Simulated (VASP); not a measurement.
# PbSe: single point with PBE+D3(BJ)

The system is PbSe.

```xyz
2
Lattice="0.0000 3.0975 3.0975 3.0975 0.0000 3.0975 3.0975 3.0975 0.0000" Properties=species:S:1:pos:R:3 pbc="T T T"
Pb    0.0000    0.0000    0.0000
Se    3.0975    3.0975    3.0975
```

```yaml
Program: VASP 6.6.1
Task: single point
Functional: PBE
Dispersion: D3(BJ)
Potentials_or_basis: VASP PAW PBE potentials, release 64 (Pb_d, Se)
Cutoff: 500 eV
k_mesh: 10 × 10 × 10
Occupations: gaussian, width 0.01 eV
Spin: no spin polarisation
Dipole_correction: no
Further_INCAR_settings: ALGO = Normal; EDIFF = 1e-06; NBANDS = 17
```

The pressure is -1.4 GPa. The band gap on the k mesh is 0.41 eV and the dispersion energy per atom is -0.355 eV.

Levels at points of the mesh, in eV from the valence-band top:
```tsv
k point	band 8	band 9	band 10	band 11	band 12	band 13
(0.00, 0.00, 0.00)	-1.69	-1.69	-1.69	4.66	4.66	4.66
(0.50, 0.00, 0.00)	-1.31	-1.31	0.00	0.41	1.80	1.80
(0.50, 0.50, 0.00)	-4.66	-2.99	-2.99	3.87	5.50	5.50
```

Wall time 34 s on 1 thread of Intel Xeon 8481C, with other jobs on the host, peak memory 0.21 GiB.

Caveat: spin-orbit coupling is left out, which moves the levels of the heavy elements. A k mesh can miss the band edges.
